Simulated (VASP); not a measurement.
Input of a VASP 6.6.1 run:

INCAR

```
PREC     = Accurate       # precision mode
ENCUT    = 600            # plane-wave cutoff, eV
EDIFF    = 1E-6           # SCF threshold, eV
ISMEAR   = 0              # smearing method
SIGMA    = 0.1            # smearing width, eV
LREAL    = F              # projectors in reciprocal space
LASPH    = T              # aspherical terms in the spheres
NELM     = 200            # most SCF steps
ALGO     = Normal         # electronic algorithm
ISIF     = 2              # what is computed and relaxed
LWAVE    = F              # write WAVECAR
LCHARG   = F              # write CHGCAR
ISPIN    = 2              # spin polarisation
MAGMOM   = 0 0 1          # initial moments
LORBIT   = 11             # projections on sites
GGA      = PE             # functional
NBANDS   = 26             # bands
GGA_COMPAT= F
```

File KPOINTS:

```
Automatic mesh
0
Gamma
  6 6 6
```

POSCAR

```
Ga2N
1.0
    0.0000000000      2.8422251172      2.8422251172
    2.8422251172      0.0000000000      2.8422251172
    2.8422251172      2.8422251172      0.0000000000
Ga N
2 1
Direct
    0.2500000000      0.2500000000      0.2500000000
    0.7500000000      0.7500000000      0.7500000000
    0.5000000000      0.5000000000      0.5000000000
```

Potentials or basis: VASP PAW PBE potentials, release 64 (Ga_d, N).

Launch:

```console
$ cat potpaw_PBE.64/Ga_d/POTCAR potpaw_PBE.64/N/POTCAR > POTCAR
$ mpirun -np 1 vasp_std > vasp.out
```

Problem. What does it give for the net moment?

Solution. 0.00 μB per cell.

Problem. What does it give for the pressure?

Solution. 0.0 GPa.

Cost: the PBE single point behind this (3 atoms in its input) needed 56 s (wall time) on one MPI rank of Intel Xeon 8481C. The host was shared with other jobs, which can slow a run.
